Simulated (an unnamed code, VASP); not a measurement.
# Sr3Cl2 in VASP and in the unnamed code

```
Sr Cl
1.0
     3.82135    2.20626    7.04279
    -3.82135    2.20626    7.04279
     0.00000   -4.41252    7.04279
Sr Cl
6 4
Direct
  0.08986 0.41014 0.75000
  0.75000 0.08986 0.41014
  0.41014 0.75000 0.08986
  0.91014 0.58986 0.25000
  0.25000 0.91014 0.58986
  0.58986 0.25000 0.91014
  0.83138 0.83138 0.83138
  0.66862 0.66862 0.66862
  0.16862 0.16862 0.16862
  0.33138 0.33138 0.33138
```

Alike in both runs: functional PBE; k mesh 3 × 3 × 3; occupations gaussian, width 0.1 eV; no spin polarisation.

The unnamed code relaxed the structure, and its values are those at the end. VASP's run is a single point on that final structure, the one shown.

|  | VASP | unnamed code |
| --- | --- | --- |
| version | VASP 6.6.1 | unnamed code |
| potentials or method | VASP PAW PBE potentials, release 64 (Sr_sv, Cl) | scalar-relativistic, plane waves, PAW |
| plane-wave cutoff (eV) | 520 | 420 |
| valence electrons in the cell | 88 | 88 |

The unnamed code gave:

- gap on the k mesh at the Fermi level (eV): none
- pressure (GPa): 0.0
- rms of the force components (eV/Å): 0.011

Question: Estimate VASP's values.

Answer: gap on the k mesh at the Fermi level (eV): none; pressure (GPa): 0.1; rms of the force components (eV/Å): 0.009.

A gap of «none» marks a metal or a gap that the smearing closes.

How long it took:

- unnamed code: 20 s of wall time on 1 thread of an Intel Xeon 6975P-C (Granite Rapids), started by `dft run input.yaml --threads 1 --pin off --max-ram 2560MiB --backend cpu --events-out ev --progress --plain --runs-dir out`.

Each run was timed once on a host shared with other jobs, which can slow it. The unnamed code's time covers its whole relaxation, of 5 steps. The unnamed code was a development build. These times show the scale of the cost.
